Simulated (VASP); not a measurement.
# TiC (NiAs type) (P6_3/mmc) in VASP: relaxation of cell and atoms with PBE

Aim: the relaxation of cell and atoms of TiC (NiAs type) with PBE.

Everything below comes from runs of VASP 6.6.1. Logs are shortened: lines on timing, memory, paths and dates and some standing lists are left out, and cuts for length are marked.

## Step 1: The cell of the first run

The structure is hexagonal, space group P6_3/mmc (No. 194). Conventional cell: a = 3.043 Å, b = 3.043 Å, c = 4.717 Å, α = 90.00°, β = 90.00°, γ = 120.00°. Within 2.8 Å of Ti (site symmetry -3m) lie 6 C at 2.12 Å and 2 Ti at 2.36 Å. Within 2.8 Å of C (site symmetry -6m2) lie 6 Ti at 2.12 Å.

## Step 2: Relaxation of cell and atoms, PBE, target pressure 21 GPa, at which the enthalpy is minimised

INCAR reads:

```
SYSTEM = TiC
PREC = Accurate
ENCUT = 600
EDIFF = 1E-6
ISMEAR = -1
SIGMA = 0.08
LREAL = .FALSE.
LASPH = .TRUE.
NELM = 60
ALGO = Normal
ISIF = 3
LWAVE = .FALSE.
LCHARG = .FALSE.
GGA = PE
IBRION = 2
NSW = 60
EDIFFG = -0.005
PSTRESS = 210.0
```

KPOINTS reads:

```
regular mesh
0
G
  11 11 6
  0 0 0
```

POSCAR reads:

```
TiC
1.0
    3.0429616971      0.0000000000      0.0000000000
   -1.5214808486      2.6352821324      0.0000000000
    0.0000000000      0.0000000000      4.7165906305
Ti C
2 2
Direct
    0.0000000000      0.0000000000      0.0000000000
    0.0000000000      0.0000000000      0.5000000000
    0.3333333333      0.6666666667      0.2500000000
    0.6666666667      0.3333333333      0.7500000000
```

Potentials or basis: VASP PAW PBE potentials, release 64 (Ti_sv, C).

Launch:

```
$ cat potpaw_PBE.64/Ti_sv/POTCAR potpaw_PBE.64/C/POTCAR > POTCAR
$ mpirun -np 1 vasp_std > vasp.out
```

OUTCAR:

```text
SYSTEM = TiC
   PREC = Accurate
   ENCUT = 600
   EDIFF = 1E-6
   ISMEAR = -1
   LREAL = .FALSE.
   LASPH = .TRUE.
   NELM = 60
   ISIF = 3
   GGA = PE
   IBRION = 2
   NSW = 60
   EDIFFG = -0.005
   PSTRESS = 210.0

 ion  position               nearest neighbor table
   1  0.000  0.000  0.000-   3 2.12   4 2.12   3 2.12   4 2.12   4 2.12   3 2.12   2 2.36   2 2.36

   2  0.000  0.000  0.500-   3 2.12   4 2.12   3 2.12   4 2.12   4 2.12   3 2.12   1 2.36   1 2.36

   3  0.333  0.667  0.250-   1 2.12   2 2.12   1 2.12   2 2.12   1 2.12   2 2.12
   4  0.667  0.333  0.750-   1 2.12   2 2.12   1 2.12   2 2.12   1 2.12   2 2.12

  LATTYP: Found a hexagonal cell.
 ALAT       =     3.0429616971
 C/A-ratio  =     1.5500000000

  Lattice vectors:

 A1 = (   3.0429616971,   0.0000000000,   0.0000000000)
 A2 = (  -1.5214808486,   2.6352821324,   0.0000000000)
 A3 = (   0.0000000000,   0.0000000000,   4.7165906305)

Analysis of symmetry for initial positions (statically):
=====================================================================
 Subroutine PRICEL returns:
 Original cell was already a primitive cell.

 Routine SETGRP: Setting up the symmetry group for a
 hexagonal supercell.

 Subroutine GETGRP returns: Found 24 space group operations
 (whereof 12 operations were pure point group operations)
 out of a pool of 24 trial point group operations.

The static configuration has the point symmetry D_3d.
 The point group associated with its full space group is D_6h.

Analysis of symmetry for dynamics (positions and initial velocities):
=====================================================================
 Subroutine PRICEL returns:
 Original cell was already a primitive cell.

 Routine SETGRP: Setting up the symmetry group for a
 hexagonal supercell.

 Subroutine GETGRP returns: Found 24 space group operations
 (whereof 12 operations were pure point group operations)
 out of a pool of 24 trial point group operations.

The dynamic configuration has the point symmetry D_3d.
 The point group associated with its full space group is D_6h.

 Subroutine INISYM returns: Found 24 space group operations
 (whereof 12 operations are pure point group operations),
 and found     1 'primitive' translations

----------------------------------------------------------------------------------------
[... 111 lines left out ...]
   EFERMI =   0.00;   METHOD = LEGACY
   ISMEAR =    -1;   SIGMA  =   0.08  broadening in eV -4-tet -1-fermi 0-gaus
   EFERMI_NEDOS =   21; number of points for ismear=-14 and -15
   IALGO  =     38    algorithm
   IMIX   =      4    mixing-type and parameters
     AMIX     =   0.40;   BMIX     =  1.00
     AMIX_MAG =   1.60;   BMIX_MAG =  1.00
  volume/ion in A,a.u.               =       9.46        63.81
  Fermi-wavevector in a.u.,A,eV,Ry     =   1.548368  2.925992 32.619205  2.397444
  Thomas-Fermi vector in A             =   2.653328
   LORBIT       =      0    0 simple, 1 ext, 2 COOP (PROOUT), +10 PAW based schemes
   GGA     = PE    functional components
   LHFCALC =     F    Hartree Fock is set to
   AEXX    =    0.0000 exact exchange contribution
   IVDW    =     0    specifies the selected vdW correction
   LEPSILON=     F    determine dielectric tensor
   LRPA    =     F    only Hartree local field effects (RPA)
 conjugate gradient relaxation of ions
 non-spin polarized calculation
  energy-cutoff  :      600.00
  volume of cell :       37.82
 maximum number of plane-waves:      1282
   NGX = 13   NGY = 13   NGZ = 19

--------------------------------------- Ionic step        1  -------------------------------------------

 number of electron      31.9999992 magnetization

 Free energy of the ion-electron system (eV)
  ---------------------------------------------------
  ext. energy  EPLUGINS =         0.00000000
  ---------------------------------------------------
  free energy    TOTEN  =       -34.11483001 eV

  energy without entropy =      -34.09184264  energy(sigma->0) =      -34.10333633

------------------------ aborting loop because EDIFF is reached ----------------------------------------

  FORCE on cell =-STRESS in cart. coord.  units (eV):
  Direction    XX          YY          ZZ          XY          YZ          ZX
  --------------------------------------------------------------------------------------
  -------------------------------------------------------------------------------------
  Total        4.0204839      4.0204839     24.0281648     -0.0000000      0.0000000      0.0000000
  in kB      170.3088128    170.3088128   1017.8397252     -0.0000000      0.0000000      0.0000000
  external PRESSURE =     242.8191170 kB  Pullay stress =     210.0000000 kB
[... 103 lines left out ...]
  energy  without entropy=      -35.6047979036  energy(sigma->0) =      -35.61440892

  enthalpy is  TOTEN    =       -30.1541695260 eV   P V=        5.4698504103

[... ionic steps 4 to 12 ...]

--------------------------------------- Ionic step       13  -------------------------------------------

 number of electron      31.9999996 magnetization

------------------------ aborting loop because EDIFF is reached ----------------------------------------
[... 75 lines left out ...]
--------------------------------------- Ionic step       15  -------------------------------------------

 number of electron      31.9999996 magnetization

 Free energy of the ion-electron system (eV)
  ---------------------------------------------------
  ext. energy  EPLUGINS =         0.00000000
  ---------------------------------------------------
  free energy    TOTEN  =       -35.47393986 eV

  energy without entropy =      -35.45415063  energy(sigma->0) =      -35.46404525

 E-fermi :   9.4618     XC(G=0): -12.7518

 val. band max:        9.4527150106   @ k =   0.3636  -0.0000   0.3333
 cond. band min:       9.4682033853   @ k =   0.4545   0.0000   0.3333
 fundamental gap:      0.0154883747
 Fermi energy:         9.4618379598

 k-point     1 :       0.0000    0.0000    0.0000
  band No.  band energies     occupation
      1     -46.9310      2.00000
      2     -46.8002      2.00000
      3     -23.5864      2.00000
      4     -22.9855      2.00000
      5     -22.9855      2.00000
      6     -22.8860      2.00000
[... 541 lines left out ...]
     19      11.6144      0.00000
     20      12.3649      0.00000

 [... further k-points ...]

------------------------ aborting loop because EDIFF is reached ----------------------------------------

  FORCE on cell =-STRESS in cart. coord.  units (eV):
  Direction    XX          YY          ZZ          XY          YZ          ZX
  --------------------------------------------------------------------------------------
  -------------------------------------------------------------------------------------
  Total        5.2156727      5.2156727      5.2171565     -0.0000000      0.0000000      0.0000000
  in kB      209.7248881    209.7248881    209.7845513     -0.0000000      0.0000000      0.0000000
  external PRESSURE =      -0.2552242 kB  Pullay stress =     210.0000000 kB
[... 23 lines left out ...]
  energy  without entropy=      -35.4541506335  energy(sigma->0) =      -35.46404525

  enthalpy is  TOTEN    =       -30.2514253648 eV   P V=        5.2225144951

 reached required accuracy - stopping structural energy minimisation
```

Wall time 15 min (1 thread of Intel Xeon 8259CL, shared host); peak memory 0.17 GiB.

What came out:

```yaml
Free_energy: -35.4739 eV
Relaxed_volume: 9.96 Å³/atom
Relaxed_cell: a = 2.955 Å, b = 2.955 Å, c = 5.270 Å, α = 90.00°, β = 90.00°, γ = 120.00°
Space_group_after_relaxing_to_0.1_Å: P6_3/mmc (No. 194)
Energy_change_on_relaxing_the_run_minimises_the_enthalpy: -339.8 meV/atom
Ionic_steps: 15
Pressure_after_relaxing: 21.0 GPa
Band_gap_on_the_k_mesh: zero (bands 16 and 17 overlap by 1.43 eV)
```

The path:
| step | energy change (eV) | largest force (eV/Å) | pressure (GPa) | volume (Å³) |
| --- | --- | --- | --- | --- |
| 1 | 0.0000 | 0.0000 | 45.28 | 37.82 |
| 2 | -1.1338 | 0.0000 | -12.89 | 45.48 |
| 3 | -1.5092 | 0.0000 | 8.74 | 41.73 |
| 4 | -1.4866 | 0.0000 | 10.20 | 41.54 |
| 5 | -1.1114 | 0.0000 | 31.25 | 38.50 |
| 6 | -1.3651 | 0.0000 | 20.58 | 39.89 |
| 7 | -1.3608 | 0.0000 | 20.83 | 39.86 |
| 8 | -1.3528 | 0.0000 | 21.37 | 39.80 |
| 9 | -1.3561 | 0.0000 | 21.24 | 39.82 |
| 10 | -1.3569 | 0.0000 | 21.11 | 39.83 |
| 11 | -1.3566 | 0.0000 | 21.10 | 39.83 |
| 12 | -1.3563 | 0.0000 | 21.14 | 39.82 |
| 13 | -1.3562 | 0.0000 | 21.13 | 39.82 |
| 14 | -1.3604 | 0.0000 | 20.92 | 39.85 |
| 15 | -1.3591 | 0.0000 | 20.97 | 39.84 |

Final structure:
```xyz
4
Lattice="2.9546 0.0000 0.0000 -1.4773 2.5588 0.0000 0.0000 0.0000 5.2704" Properties=species:S:1:pos:R:3 pbc="T T T"
Ti    0.0000    0.0000    0.0000
Ti    0.0000    0.0000    2.6352
C     0.0000    1.7058    1.3176
C     1.4773    0.8529    3.9528
```

Levels at points of the mesh, in eV from the Fermi level:
| k point | band 14 | band 15 | band 16 | band 17 | band 18 | band 19 |
| --- | --- | --- | --- | --- | --- | --- |
| (0.00, 0.00, 0.00) | -1.16 | 1.28 | 1.33 | 1.33 | 1.38 | 2.27 |
| (0.00, 0.00, 0.50) | -1.14 | -1.14 | -1.14 | 2.09 | 2.09 | 2.09 |

Caveat: the cell is relaxed towards a set pressure, so the run minimises the enthalpy, not the energy.
